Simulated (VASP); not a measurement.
# HfS2 in VASP: a series of runs, part 2 of 2

VASP 6.6.1.

### Step 3. Single point, PBE+D3(BJ)

INCAR reads:

```
SYSTEM = HfS2
  PREC = Accurate
  ENCUT = 400
  EDIFF = 1E-6
  ISMEAR = 0
  SIGMA = 0.05
  LREAL = .FALSE.
  LASPH = .TRUE.
  NELM = 120
  ALGO = Normal
  ISIF = 2
  LWAVE = .FALSE.
  LCHARG = .FALSE.
  LDIPOL = .TRUE.
  IDIPOL = 3
  DIPOL = 0.5 0.5 0.394
  GGA = PE
  IVDW = 12
  NBANDS = 31
  GGA_COMPAT = .FALSE.
  NELMDL = -8
```

KPOINTS reads:

```
Automatic mesh
0
G
  9 9 1
  0 0 0
```

POSCAR reads:

```
HfS2
1.0
    3.5128934841      0.0000000000      0.0000000000
   -1.7564467420      3.0422549980      0.0000000000
    0.0000000000      0.0000000000     23.7800055564
Hf S
2 4
Direct
    0.0000000000      0.0000000000      0.2552565169
    0.6666666667      1.3333333333      0.5328007236
    0.3333333333      0.6666666667      0.3212784270
    0.3333333333      0.6666666667      0.1892346068
    0.3333333333      0.6666666667      0.5988226337
    0.3333333333      0.6666666667      0.4667788135
```

Potentials or basis: VASP PAW PBE potentials, release 64 (Hf_pv, S).

Started as:

```
$ cat potpaw_PBE.64/Hf_pv/POTCAR potpaw_PBE.64/S/POTCAR > POTCAR
$ mpirun -np 1 vasp_std > vasp.out
```

OUTCAR:

```text
SYSTEM = HfS2
   PREC = Accurate
   ENCUT = 400
   EDIFF = 1E-6
   ISMEAR = 0
   LREAL = .FALSE.
   LASPH = .TRUE.
   NELM = 120
   ISIF = 2
   GGA = PE
   IVDW = 12
   NELMDL = -8
 IVDW          = 12

 ion  position               nearest neighbor table
   1  0.000  0.000  0.255-   4 2.56   3 2.56   4 2.56   3 2.56   4 2.56   3 2.56
   2  0.667  0.333  0.533-   6 2.56   5 2.56   6 2.56   5 2.56   6 2.56   5 2.56
   3  0.333  0.667  0.321-   1 2.56   1 2.56   1 2.56
   4  0.333  0.667  0.189-   1 2.56   1 2.56   1 2.56
   5  0.333  0.667  0.599-   2 2.56   2 2.56   2 2.56
   6  0.333  0.667  0.467-   2 2.56   2 2.56   2 2.56

  LATTYP: Found a hexagonal cell.
 ALAT       =     3.5128934841
 C/A-ratio  =     6.7693500142

  Lattice vectors:

 A1 = (   3.5128934841,   0.0000000000,   0.0000000000)
 A2 = (  -1.7564467420,   3.0422549980,   0.0000000000)
 A3 = (   0.0000000000,   0.0000000000,  23.7800055564)

Analysis of symmetry for initial positions (statically):
=====================================================================
 Subroutine PRICEL returns:
 Original cell was already a primitive cell.

 Routine SETGRP: Setting up the symmetry group for a
 hexagonal supercell.

 Subroutine GETGRP returns: Found 12 space group operations
 (whereof  6 operations were pure point group operations)
 out of a pool of 24 trial point group operations.

The static configuration has the point symmetry C_3v.
 The point group associated with its full space group is D_3d.

Analysis of symmetry for dynamics (positions and initial velocities):
=====================================================================
 Subroutine PRICEL returns:
 Original cell was already a primitive cell.

 Routine SETGRP: Setting up the symmetry group for a
 hexagonal supercell.

 Subroutine GETGRP returns: Found 12 space group operations
 (whereof  6 operations were pure point group operations)
 out of a pool of 24 trial point group operations.

The dynamic configuration has the point symmetry C_3v.
 The point group associated with its full space group is D_3d.

 Subroutine INISYM returns: Found 12 space group operations
 (whereof  6 operations are pure point group operations),
 and found     1 'primitive' translations

----------------------------------------------------------------------------------------

                                     Primitive cell

  volume of cell :     254.1397

  direct lattice vectors                    reciprocal lattice vectors
     3.512893484  0.000000000  0.000000000     0.284665620  0.164351772  0.000000000
    -1.756446742  3.042254998  0.000000000     0.000000000  0.328703544  0.000000000
     0.000000000  0.000000000 23.780005556     0.000000000  0.000000000  0.042052135

  length of vectors
     3.512893484  3.512893484 23.780005556     0.328703544  0.328703544  0.042052135

  position of ions in fractional coordinates (direct lattice)
     0.000000000  0.000000000  0.255256517
     0.666666667  0.333333333  0.532800724
     0.333333333  0.666666667  0.321278427
     0.333333333  0.666666667  0.189234607
     0.333333333  0.666666667  0.598822634
     0.333333333  0.666666667  0.466778813

  ion indices of the primitive-cell ions
   primitive index   ion index
                 1           1
                 2           2
                 3           3
[... 45 lines left out ...]
   number of dos      NEDOS =    301   number of ions     NIONS =      6
   total plane-waves  NPLWV =  92160
   dimension x,y,z NGX =    24 NGY =   24 NGZ =  160
   dimension x,y,z NGXF=    48 NGYF=   48 NGZF=  320
   ions per type =               2   4
   NGX,Y,Z   is equivalent  to a cutoff of  11.36, 11.36, 11.19 a.u.
   NGXF,Y,Z  is equivalent  to a cutoff of  22.72, 22.72, 22.37 a.u.
 SYSTEM =  HfS2
   PREC   = accura    normal or accurate (medium, high low for compatibility)
   ISTART =      0    job   : 0-new  1-cont  2-samecut
   ICHARG =      2    charge: 1-file 2-atom 10-const
   ISPIN  =      1    spin polarized calculation?
   LNONCOLLINEAR =      F non collinear calculations
   LSORBIT =      F    spin-orbit coupling
   LASPH  =      T    aspherical Exc in radial PAW
   ENCUT  =  400.0 eV  29.40 Ry    5.42 a.u.   5.73  5.73 38.78*2*pi/ulx,y,z
   NELM   =    120;   NELMIN=  2; NELMDL= -8     # of ELM steps
   EDIFF  = 0.1E-05   stopping-criterion for ELM
   LREAL  =      F    real-space projection
   EDIFFG = 0.1E-04   stopping-criterion for IOM
   NSW    =      0    number of steps for IOM
   IBRION =     -1    ionic relax: 0-MD 1-quasi-New 2-CG
   NFREE  =      0    steps in history (QN), initial steepest desc. (CG)
   ISIF   =      2    stress and relaxation
   ISYM   =      2    0-nonsym 1-usesym 2-fastsym
   POTIM  = 0.5000    time-step for ionic-motion
   TEBEG  =    0.0;   TEEND  =   0.0 temperature during run
   PSTRESS=    0.0 pullay stress
   NELECT =      44.0000    total number of electrons
   NUPDOWN=      -1.0000    fix difference up-down
   EMIN   =  10.00;   EMAX   =-10.00  energy-range for DOS
   EFERMI =   0.00;   METHOD = LEGACY
   ISMEAR =     0;   SIGMA  =   0.05  broadening in eV -4-tet -1-fermi 0-gaus
   EFERMI_NEDOS =   21; number of points for ismear=-14 and -15
   IALGO  =     38    algorithm
   IMIX   =      4    mixing-type and parameters
     AMIX     =   0.40;   BMIX     =  1.00
     AMIX_MAG =   1.60;   BMIX_MAG =  1.00
  volume/ion in A,a.u.               =      42.36       285.84
  Fermi-wavevector in a.u.,A,eV,Ry     =   0.912434  1.724251 11.327342  0.832536
  Thomas-Fermi vector in A             =   2.036829
   LORBIT       =      0    0 simple, 1 ext, 2 COOP (PROOUT), +10 PAW based schemes
   GGA     = PE    functional components
   LHFCALC =     F    Hartree Fock is set to
   AEXX    =    0.0000 exact exchange contribution
   IVDW    =    12    specifies the selected vdW correction
   LEPSILON=     F    determine dielectric tensor
   LRPA    =     F    only Hartree local field effects (RPA)
 non-spin polarized calculation
 Gauss-broadening in eV      SIGMA  =   0.05
  energy-cutoff  :      400.00
  volume of cell :      254.14
 maximum number of plane-waves:      4636
 NGX is ok and might be reduce to    24
   NGX = 11   NGY = 11   NGZ = 77

 dipolmoment           0.000000      0.000000     -0.000000 electrons x Angstroem

 number of electron      43.9999996 magnetization

 dipolmoment           0.000000      0.000000      0.000000 electrons x Angstroem

 Free energy of the ion-electron system (eV)
  ---------------------------------------------------
  ext. energy  EPLUGINS =         0.00000000
  ---------------------------------------------------
  free energy    TOTEN  =       -44.50119374 eV

  energy without entropy =      -44.50119374  energy(sigma->0) =      -44.50119374

 E-fermi :  -1.2162     XC(G=0):  -5.4984

 val. band max:       -1.5061661166   @ k =   0.1111   0.1111   0.0000
 cond. band min:      -0.6922709531   @ k =   0.4444   0.0000   0.0000
 fundamental gap:      0.8138951635
 Fermi energy:        -1.2161742381

 k-point     1 :       0.0000    0.0000    0.0000
  band No.  band energies     occupation
      1     -31.8983      2.00000
      2     -31.8982      2.00000
      3     -31.8770      2.00000
      4     -31.8770      2.00000
      5     -31.8770      2.00000
      6     -31.8770      2.00000
[... 397 lines left out ...]
     30       4.3844      0.00000
     31       4.9305      0.00000

------------------------ aborting loop because EDIFF is reached ----------------------------------------

 vacuum level on the upper side and lower side of the slab       (xc-potential included)        -0.130        -0.130

 Edisp (eV)   -1.62770

 E8    (eV) :    -0.7202

  FORCE on cell =-STRESS in cart. coord.  units (eV):
  Direction    XX          YY          ZZ          XY          YZ          ZX
  --------------------------------------------------------------------------------------
  -------------------------------------------------------------------------------------
  Total      -0.73404    -0.73404    -0.47288    -0.00000     0.00000    -0.00000
  in kB      -4.62763    -4.62763    -2.98120    -0.00000     0.00000    -0.00000
  external pressure =       -4.08 kB  Pullay stress =        0.00 kB

 VOLUME and BASIS-vectors are now :
 -----------------------------------------------------------------------------
  energy-cutoff  :      400.00
  volume of cell :      254.14
      direct lattice vectors                 reciprocal lattice vectors
     3.512893484  0.000000000  0.000000000     0.284665620  0.164351772  0.000000000
    -1.756446742  3.042254998  0.000000000     0.000000000  0.328703544  0.000000000
     0.000000000  0.000000000 23.780005556     0.000000000  0.000000000  0.042052135

 POSITION                                       TOTAL-FORCE (eV/Angst)
 -----------------------------------------------------------------------------------
      0.00000      0.00000      6.07000        -0.000000      0.000000      0.047762
      1.75645      1.01408     12.67000         0.000000      0.000000     -0.047762
     -0.00000      2.02817      7.64000        -0.000000     -0.000000     -0.117364
     -0.00000      2.02817      4.50000        -0.000000      0.000000      0.050571
     -0.00000      2.02817     14.24001        -0.000000      0.000000     -0.050571
     -0.00000      2.02817     11.10000         0.000000      0.000000      0.117364
 -----------------------------------------------------------------------------------
    total drift:                                0.000000     -0.000000      0.000022

  FREE ENERGIE OF THE ION-ELECTRON SYSTEM (eV)
  ---------------------------------------------------
  free  energy   TOTEN  =       -46.1288970222 eV

  energy  without entropy=      -46.1288970222  energy(sigma->0) =      -46.12889702

 vacuum level on the upper side and lower side of the slab         5.027         5.027
```

It took 91 s on 1 thread of Intel Xeon (Emerald Rapids), shared host; peak memory 0.3 GiB.

Results:

| Quantity | Value |
| --- | --- |
| Free energy | -46.1289 eV |
| Largest force | 0.117 eV/Å |
| Band gap on the k mesh | 0.81 eV (least direct gap 1.14 eV) |
| Dispersion energy per atom | -0.271 eV |

Forces on the atoms (eV/Å):
```
Hf   0.000  0.000  0.048
Hf   0.000  0.000 -0.048
S    0.000  0.000 -0.117
S    0.000  0.000  0.051
S    0.000  0.000 -0.051
S    0.000  0.000  0.117
```

Levels at points of the mesh, in eV from the valence-band top:
```tsv
k point	band 19	band 20	band 21	band 22	band 23	band 24	band 25	band 26
(0.00, 0.00, 0.00)	-0.66	-0.63	-0.63	-0.20	2.36	2.77	4.05	4.05
```

Caveat: spin-orbit coupling is left out, which moves the levels of the heavy elements.

### Step 4. Single point, PBE+D3(BJ)

INCAR reads:

```
SYSTEM = HfS2
PREC = Accurate
ENCUT = 400
EDIFF = 1E-6
ISMEAR = 0
SIGMA = 0.05
LREAL = .FALSE.
LASPH = .TRUE.
NELM = 120
ALGO = Normal
ISIF = 2
LWAVE = .FALSE.
LCHARG = .FALSE.
LDIPOL = .TRUE.
IDIPOL = 3
DIPOL = 0.5 0.5 0.389
GGA = PE
IVDW = 12
NBANDS = 31
GGA_COMPAT = .FALSE.
NELMDL = -8
```

KPOINTS is that of step 3.

POSCAR reads:

```
HfS2
1.0
    3.5128934841      0.0000000000      0.0000000000
   -1.7564467420      3.0422549980      0.0000000000
    0.0000000000      0.0000000000     23.7800055564
Hf S
2 4
Direct
    0.0000000000      0.0000000000      0.2552565169
    0.6666666667      1.3333333333      0.5222876899
    0.3333333333      0.6666666667      0.3212784270
    0.3333333333      0.6666666667      0.1892346068
    0.3333333333      0.6666666667      0.5883096000
    0.3333333333      0.6666666667      0.4562657798
```

Started as:

```
$ cat potpaw_PBE.64/Hf_pv/POTCAR potpaw_PBE.64/S/POTCAR > POTCAR
$ mpirun -np 1 vasp_std > vasp.out
```

Run time: 1.8 min. Hardware: 1 thread of Intel Xeon 8481C, shared host; peak memory 0.3 GiB.

Results (log left out):

```yaml
Free_energy: -46.1064 eV
Largest_force: 0.267 eV/Å
Band_gap_on_the_k_mesh: 0.70 eV (least direct gap 1.01 eV)
Dispersion_energy_per_atom: -0.277 eV
```

Forces in eV/Å, atoms in the order of the input:
```
Hf   0.000  0.000  0.054
Hf   0.000  0.000 -0.054
S    0.000  0.000 -0.267
S    0.000  0.000  0.032
S    0.000  0.000 -0.032
S    0.000  0.000  0.267
```

Levels at points of the mesh, in eV from the valence-band top:
| k point | band 18 | band 19 | band 20 | band 21 | band 22 | band 23 | band 24 | band 25 | band 26 | band 27 |
| --- | --- | --- | --- | --- | --- | --- | --- | --- | --- | --- |
| (0.00, 0.00, 0.00) | -0.78 | -0.78 | -0.73 | -0.73 | -0.17 | 2.22 | 2.75 | 3.89 | 3.89 | 4.01 |

Caveat: semilocal functionals underestimate gaps, and a narrow one can read as zero; spin-orbit coupling is left out, which moves the levels of the heavy elements.

### Step 5. Single point, PBE+D3(BJ)

INCAR reads:

```
SYSTEM = HfS2
PREC = Accurate ; ENCUT = 400
EDIFF = 1E-6 ; ISMEAR = 0
SIGMA = 0.05 ; LREAL = .FALSE.
LASPH = .TRUE. ; NELM = 120
ALGO = Normal ; ISIF = 2
LWAVE = .FALSE. ; LCHARG = .FALSE.
LDIPOL = .TRUE. ; IDIPOL = 3
DIPOL = 0.5 0.5 0.383 ; GGA = PE
IVDW = 12 ; NBANDS = 31
GGA_COMPAT = .FALSE. ; NELMDL = -8
```

KPOINTS reads:

```
regular mesh
0
G
  9 9 1
  0 0 0
```

POSCAR reads:

```
HfS2
1.0
    3.5128934841      0.0000000000      0.0000000000
   -1.7564467420      3.0422549980      0.0000000000
    0.0000000000      0.0000000000     23.7800055564
Hf S
2 4
Direct
    0.0000000000      0.0000000000      0.2552565169
    0.6666666667      1.3333333333      0.5109336135
    0.3333333333      0.6666666667      0.3212784270
    0.3333333333      0.6666666667      0.1892346068
    0.3333333333      0.6666666667      0.5769555236
    0.3333333333      0.6666666667      0.4449117034
```

Started as:

```
$ cat potpaw_PBE.64/Hf_pv/POTCAR potpaw_PBE.64/S/POTCAR > POTCAR
$ mpirun -np 1 vasp_std > vasp.out
```

It took 1.9 min on 1 thread of Intel Xeon 8481C, shared host; peak memory 0.3 GiB.

It converged, with:

```
Free energy                : -46.0144 eV
Largest force              : 0.595 eV/Å
Band gap on the k mesh     : 0.52 eV (least direct gap 0.82 eV)
Dispersion energy per atom : -0.285 eV
```

Forces on the atoms (eV/Å):
```
Hf   0.000  0.000  0.061
Hf   0.000  0.000 -0.061
S    0.000  0.000 -0.595
S    0.000  0.000 -0.006
S    0.000  0.000  0.006
S    0.000  0.000  0.595
```

Levels at points of the mesh, in eV from the valence-band top:
| k point | band 19 | band 20 | band 21 | band 22 | band 23 | band 24 | band 25 | band 26 |
| --- | --- | --- | --- | --- | --- | --- | --- | --- |
| (0.00, 0.00, 0.00) | -0.98 | -0.89 | -0.89 | -0.14 | 2.01 | 2.73 | 3.64 | 3.64 |

Caveat: semilocal functionals underestimate gaps, and a narrow one can read as zero; spin-orbit coupling is left out, which moves the levels of the heavy elements.

### Step 6. Overview

| cell | gap on the mesh (eV) | largest force (eV/Å) |
| --- | --- | --- |
| as given, atomic positions A | 1.05 | 0.07 |
| as given, atomic positions B | 0.81 | 0.12 |
| as given, atomic positions C | 0.70 | 0.27 |
| as given, atomic positions D | 0.52 | 0.60 |

Alike in all rows: task single point; level PBE+D3(BJ); potentials or basis VASP PAW PBE potentials, release 64 (Hf_pv, S); no spin polarisation; k mesh 9 × 9 × 1; cutoff (eV) 400; smearing gaussian 0.05 eV.

Caveats: spin-orbit coupling is left out, which moves the levels of the heavy elements; semilocal functionals underestimate gaps, and a narrow one can read as zero (at least some runs).

Absolute energies hang on the potentials; compare differences alone.
